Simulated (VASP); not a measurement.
Sb:

```xyz
1
Lattice="0.0000 2.4700 2.4700 2.4700 0.0000 2.4700 2.4700 2.4700 0.0000" Properties=species:S:1:pos:R:3 pbc="T T T"
Sb    0.0000    0.0000    0.0000
```

This isn't the form of Sb at room conditions, which is rhombohedral.

- Program: VASP 6.6.1
- Task: relaxation of cell and atoms
- Functional: r2SCAN
- Potentials or basis: VASP PAW PBE potentials, release 64 (Sb)
- Cutoff: 550 eV
- k mesh: 7 × 7 × 7
- Occupations: fermi-dirac, width 0.1 eV
- Spin: no spin polarisation

At the start: pressure -4.9 GPa; volume 30.14 Å³/atom.

Question: Where does the relaxation end?

Answer: Over 3 steps the energy falls by 54.8 meV/atom and the volume is 26.89 Å³/atom (-10.8 %); space group Fm-3m (No. 225, to 0.1 Å) before and after.

The path:
```
step  energy change (eV)  largest force (eV/Å)  pressure (GPa)  volume (Å³)
   1              0.0000                0.0000           -4.89        30.14
   2             -0.0526                0.0000            1.29        26.30
   3             -0.0548                0.0000           -0.04        26.89
```

Final structure:
```
Sb
1.0
     0.00000    2.37774    2.37774
     2.37774    0.00000    2.37774
     2.37774    2.37774    0.00000
Sb
1
Direct
  0.00000 0.00000 0.00000
```

Caveat: the PAW data sets were made with another functional, which shifts forces and pressure a little; an odd number of electrons without spin polarisation forces a metal; a magnetic or distorted state may lie lower.

The r2SCAN cell relaxation behind this took 65 s of wall time on one MPI rank of AMD EPYC 7R13 (Zen 3). Launch command: `mpirun -np 1 vasp_std > vasp.out`. The host was shared with other jobs, which can slow a run.
